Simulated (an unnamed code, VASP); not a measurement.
TiGa2S4: VASP beside the unnamed code

```
CELL_PARAMETERS angstrom
3.53791 0.00000 0.00000
-1.76896 3.06392 0.00000
0.00000 0.00000 15.77282
ATOMIC_POSITIONS crystal
Ti 0.00000 0.00000 0.00051
Ga 0.33333 0.66667 0.42138
Ga 0.33333 0.66667 0.57785
S 0.00000 0.00000 0.35000
S 0.00000 0.00000 0.64923
S 0.66667 0.33333 0.91384
S 0.33333 0.66667 0.08718
```

Alike in both runs: functional PBE; k mesh 12 × 12 × 4; no spin polarisation.

The unnamed code relaxed the structure, and its values are those at the end. VASP's run is a single point on that final structure, the one shown.

|  | VASP | unnamed code |
| --- | --- | --- |
| version | VASP 6.6.1 | unnamed code |
| potentials or method | VASP PAW PBE potentials, release 64 (Ti_sv, Ga_d, S) | scalar-relativistic, plane waves, PAW |
| plane-wave cutoff (eV) | 520 | 420 |
| occupations | gaussian, width 0.01 eV | fixed |
| valence electrons in the cell | 62 | 62 |

VASP gave:

* gap on the k mesh at the Fermi level (eV): 0.42
* least direct gap on the mesh (eV): 0.54
* pressure (GPa): 0.0
* rms of the force components (eV/Å): 0.003

Q: What did the unnamed code give for the same quantities?

A: gap on the k mesh at the Fermi level (eV): 0.42; least direct gap on the mesh (eV): 0.54; pressure (GPa): 0.0; rms of the force components (eV/Å): 0.000.

How long it took:

|  | VASP | unnamed code |
| --- | --- | --- |
| wall time | not given | 275 s |
| run on | 1 core | 3 threads |
| processor | Intel Xeon Platinum 8259CL (Skylake/Cascade Lake) | AMD EPYC (Zen 3) |
| launch command | `mpirun -np 1 vasp_std > vasp.out` | `dft run input.yaml --threads 3 --pin off --max-ram 7680MiB --backend cpu --events-out ev --progress --plain --runs-dir out` |

Each time is that of a single run on a host shared with other jobs, which can slow it. The unnamed code's time covers its whole relaxation, of 6 steps. The unnamed code was a development build. These times show the scale of the cost.
